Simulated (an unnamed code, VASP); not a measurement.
# Two plane-wave programs on P

Contents of INCAR:

```
SYSTEM = P
  PREC = Accurate
  ENCUT = 520
  EDIFF = 1E-7
  ISMEAR = 0
  SIGMA = 0.15
  LREAL = .FALSE.
  LASPH = .TRUE.
  NELM = 60
  ALGO = Normal
  ISIF = 2
  LWAVE = .FALSE.
  LCHARG = .FALSE.
  GGA = PS
  NBANDS = 18
```

File KPOINTS:

```
regular mesh
0
G
  16 16 12
  0 0 0
```

POSCAR

```
P
1.0
    1.6587070759     -5.1453559977      0.0000000000
    1.6587070759      5.1453559977      0.0000000000
    0.0000000000      0.0000000000      4.1342149566
P
4
Direct
    0.1052825112      0.8947174888      0.9271259313
    0.6052825112      0.3947174888      0.5728740687
    0.8947174888      0.1052825112      0.0728740687
    0.3947174888      0.6052825112      0.4271259313
```

Input for the unnamed code:

```yaml
crystal:
  lattice:
    - [1.6587070759, -5.1453559977, 0.0]
    - [1.6587070759, 5.1453559977, 0.0]
    - [0.0, 0.0, 4.1342149566]
  atoms:
    - { symbol: P, position: [0.1052825112, 0.8947174888, 0.9271259313] }
    - { symbol: P, position: [0.6052825112, 0.3947174888, 0.5728740687] }
    - { symbol: P, position: [0.8947174888, 0.1052825112, 0.0728740687] }
    - { symbol: P, position: [0.3947174888, 0.6052825112, 0.4271259313] }
basis:
  ecutwfc: 420
kpoints:
  mp_grid: { grid: [16, 16, 12] }
hamiltonian:
  xc: pbesol
scf:
  occupations: { method: gaussian, width: 0.15 }
output:
  forces: true
  stress: true
  eigenvalues: true
```

Change from the starting cell: strain +0.000 along x and y, -0.015 along z, atoms carried along.

Alike in both runs: task single point; functional PBEsol; k mesh 16 × 16 × 12; occupations gaussian, width 0.15 eV; no spin polarisation.

|  | VASP | unnamed code |
| --- | --- | --- |
| version | VASP 6.6.1 | unnamed code |
| potentials or method | VASP PAW PBE potentials, release 64 (P) | scalar-relativistic, plane waves, PAW |
| plane-wave cutoff (eV) | 520 | 420 |
| valence electrons in the cell | 20 | 20 |

The unnamed code gave:

- gap on the k mesh at the Fermi level (eV): none
- pressure (GPa): 1.2
- traceless stress, the component that is largest in VASP (GPa): -0.85
- rms of the force components (eV/Å): 0.124

What did VASP give for the same quantities?

gap on the k mesh at the Fermi level (eV): none; pressure (GPa): 1.2; traceless stress, the component that is largest in VASP (GPa): -0.91; rms of the force components (eV/Å): 0.109.

VASP's potentials were made for PBE, not for PBEsol. Atom by atom the forces differ by 0.018 eV/Å (rms over components). A gap of «none» marks a metal or a gap that the smearing closes. The functional is the same, so the differences come from potentials, cutoffs and numerics.

Time and hardware:

|  | unnamed code | VASP |
| --- | --- | --- |
| wall time | 6 s | not given |
| run on | 2 threads | 1 core |
| processor | AMD EPYC 9R45 (Zen 5) | Intel Xeon 6975P-C (Granite Rapids) |
| launch command | `dft run input.yaml --threads 2 --pin off --max-ram 5120MiB --backend cpu --events-out ev --progress --plain --runs-dir out` | `mpirun -np 1 vasp_std > vasp.out` |

Each time is that of a single run on a host shared with other jobs, which can slow it. A time includes anything else that the run computed. The unnamed code was a development build.
